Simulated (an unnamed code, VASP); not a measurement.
**Two plane-wave programs on MgB2**

```
Mg B
1.0
     3.07284    0.00000    0.00000
    -1.53642    2.66116    0.00000
     0.00000    0.00000    3.53304
Mg B
1 2
Direct
  0.00000 0.00000 0.00000
  0.33333 0.66667 0.50000
  0.66667 0.33333 0.50000
```

Alike in both runs: functional PBE; k mesh 15 × 15 × 12; occupations gaussian, width 0.1 eV; no spin polarisation.

The unnamed code relaxed the structure, and its values are those at the end. VASP's run is a single point on that final structure, the one shown.

|  | VASP | unnamed code |
| --- | --- | --- |
| version | VASP 6.6.1 | unnamed code |
| potentials or method | VASP PAW PBE potentials, release 64 (Mg, B) | scalar-relativistic, plane waves |
| plane-wave cutoff (eV) | 520 | 1143 |
| valence electrons in the cell | 8 | 16 |

```tsv
	VASP	unnamed code	unnamed code less VASP
gap on the k mesh at the Fermi level (eV)	none	none	-
pressure (GPa)	-0.3	0.0	+0.28
```

A gap of «none» marks a metal or a gap that the smearing closes. The functional is the same, so the differences come from potentials, cutoffs and numerics. VASP's potentials hold 8 valence electrons a cell and the unnamed code's 16, so a difference there can come from the potentials and not from the codes.

How long it took:

|  | unnamed code | VASP |
| --- | --- | --- |
| wall time | 60 s | not given |
| run on | 1 thread | 1 core |
| processor | Intel Xeon at 2.7 GHz | Intel Xeon 6975P-C (Granite Rapids) |
| launch command | `dft run input.yaml --threads 1 --pin off --max-ram 3072MiB --backend cpu --events-out ev --progress --plain --runs-dir out` | `mpirun -np 1 vasp_std > vasp.out` |

Each time is that of a single run on a host shared with other jobs, which can slow it. The unnamed code's time covers its whole relaxation, of 5 steps. The unnamed code was a development build. These times show the scale of the cost.
